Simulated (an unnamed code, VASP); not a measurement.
## Two plane-wave programs on CaHfS2

File INCAR:

```
ALGO = Normal
EDIFF = 1E-6
EDIFFG = -0.04
ENCUT = 600
GGA = PE
IBRION = 2
ISIF = 3
ISMEAR = 0
LASPH = True
LCHARG = False
LREAL = False
LWAVE = False
NELM = 100
NSW = 90
PREC = Accurate
SIGMA = 0.1
```

KPOINTS

```
k-points
0
Gamma
  6 6 4
```

The input POSCAR:

```
CaHfS2
1.0
    3.4596472700      0.0000000000      0.0000000000
   -1.7298236300      2.9961424200      0.0000000000
    0.0000000000      0.0000000000      6.4102356400
Ca Hf S
1 1 2
Direct
    0.3333333300      0.6666666700      0.5000000000
    0.6666666700      0.3333333300      0.0000000000
    0.0000000000      0.0000000000      0.2507091900
    0.0000000000      0.0000000000      0.7492908100
```

Input for the unnamed code:

```yaml
crystal:
  lattice:
    - [3.45964727, 0.0, 0.0]
    - [-1.72982363, 2.99614242, 0.0]
    - [0.0, 0.0, 6.41023564]
  atoms:
    - { symbol: Ca, position: [0.33333333, 0.66666667, 0.5] }
    - { symbol: Hf, position: [0.66666667, 0.33333333, 0.0] }
    - { symbol: S, position: [0.0, 0.0, 0.25070919] }
    - { symbol: S, position: [0.0, 0.0, 0.74929081] }
basis:
  ecutwfc: 420
kpoints:
  mp_grid: { grid: [6, 6, 4] }
hamiltonian:
  xc: pbe
scf:
  occupations: { method: gaussian, width: 0.1 }
  lower_state_search: "off"
output:
  forces: true
  stress: true
  eigenvalues: true
relax:
  adjacent_minimum: "off"
  f_tol: 0.04
  max_steps: 70
  cell: { stress_tol: 0.4 }
```

Alike in both runs: task relaxation of cell and atoms; functional PBE; k mesh 6 × 6 × 4; occupations gaussian, width 0.1 eV; no spin polarisation.

|  | VASP | unnamed code |
| --- | --- | --- |
| version | VASP 6.6.1 | unnamed code |
| potentials or method | VASP PAW PBE potentials, release 64 (Ca_sv, Hf_pv, S), cutoff 600 eV | scalar-relativistic, plane waves, PAW |
| valence electrons in the cell | 32 | 48 |

```tsv
	VASP	unnamed code	unnamed code less VASP
gap on the k mesh at the Fermi level, each at its own relaxed structure (eV)	none	none	-
relaxed volume (Å³/atom)	19.46	19.48	+0.016
relaxed length of the cell vector where the two differ most in proportion (Å)	6.771	6.782	+0.0113
```

A gap of «none» marks a metal or a gap that the smearing closes. VASP's potentials hold 32 valence electrons a cell and the unnamed code's 48, so a difference there can come from the potentials and not from the codes.

Spin-orbit coupling is off throughout. Noted on VASP's run: the volume moved by over 15 %.

How long it took:

|  | unnamed code | VASP |
| --- | --- | --- |
| wall time | 41 s | not given |
| run on | 1 thread | 1 core |
| processor | Arm Neoverse N1 | Intel Xeon Platinum 8259CL (Skylake/Cascade Lake) |
| launch command | `dft run input.yaml --threads 1 --pin off --max-ram 2048MiB --backend cpu --events-out ev --progress --plain --runs-dir out` | `mpirun -np 1 vasp_std > vasp.out` |

Each time is that of a single run on a shared host, so it is rough. The unnamed code's time covers its whole relaxation, of 5 steps. The unnamed code was a development build.
